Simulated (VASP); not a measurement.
**SnH: single point with PBE**

The system is SnH.

```
Sn H
1.0
     0.00000    2.58792    2.58792
     2.58792    0.00000    2.58792
     2.58792    2.58792    0.00000
Sn H
1 1
Direct
  0.25000 0.25000 0.25000
  0.00000 0.00000 0.00000
```

The cell was generated, and may not be a known phase.

- Program: VASP 6.6.1
- Task: single point
- Functional: PBE
- Potentials or basis: VASP PAW PBE potentials, release 64 (Sn_d, H)
- Cutoff: 520 eV
- k mesh: 18 × 18 × 18
- Occupations: gaussian, width 0.1 eV
- Spin: no spin polarisation

| Item | Value |
| --- | --- |
| Pressure | -0.2 GPa |
| Band gap on the k mesh | zero (an odd number of electrons rules out a gap without spin polarisation) |

Levels at points of the mesh, in eV from the Fermi level:
| k point | band 5 | band 6 | band 7 | band 8 | band 9 | band 10 |
| --- | --- | --- | --- | --- | --- | --- |
| (0.00, 0.00, 0.00) | -21.62 | -11.12 | 1.92 | 5.40 | 5.40 | 5.40 |
| (0.50, 0.00, 0.00) | -21.58 | -7.98 | -5.25 | 2.70 | 3.81 | 3.81 |
| (0.50, 0.50, 0.00) | -21.57 | -6.00 | -5.69 | 1.03 | 1.03 | 1.59 |

Wall time 81 s on 1 thread of Intel(R) Xeon(R) 6975P-C (Granite Rapids) (shared host), peak memory 0.22 GiB.

Caveat: spin-orbit coupling is left out, which moves the levels of the heavy elements; an odd number of electrons without spin polarisation forces a metal; a magnetic or distorted state may lie lower.
